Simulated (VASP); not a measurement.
Runs of VASP 6.6.1 on CaO. The structure is cubic, space group F-43m (No. 216). The conventional cell has a = 5.213 Å, b = 5.213 Å, c = 5.213 Å, α = 90.00°, β = 90.00°, γ = 90.00°. Within 3.0 Å of Ca (site symmetry -43m) lie 4 O at 2.26 Å. Within 3.0 Å of O (site symmetry -43m) lie 4 Ca at 2.26 Å. 

```csv
level,k mesh,gap on the mesh (eV),pressure (GPa)
PBEsol,4 × 4 × 4,3.20,(a)
PBE,10 × 10 × 10,3.33,1.8
PBE,16 × 16 × 16,3.33,1.8
PBE,8 × 8 × 8,3.33,1.8
PBE,14 × 14 × 14,3.33,1.8
PBE,4 × 4 × 4,3.33,1.8
```

Alike in all rows: task single point; potentials or basis VASP PAW PBE potentials, release 64 (Ca_sv, O); no spin polarisation; cell as given; cutoff (eV) 600; smearing gaussian 0.01 eV.

Problem. Fill in the values left out.

Solution. (a) -1.1.

Caveats: some runs use coarse meshes; the structure was generated, so it needn't be the stable form of CaO; the PAW data sets were made with another functional, which shifts forces and pressure a little (at least some runs).

A k mesh can miss the band edges.

Wall time of the runs with 2 atoms in the input: PBEsol single point, 5.8 s; PBE single point (5 runs), 5.5 to 89 s each. They ran on one MPI rank of Intel Xeon 8259CL. The times give a sense of scale, and aren't a controlled comparison. The hosts were shared with other jobs, which can slow a run.
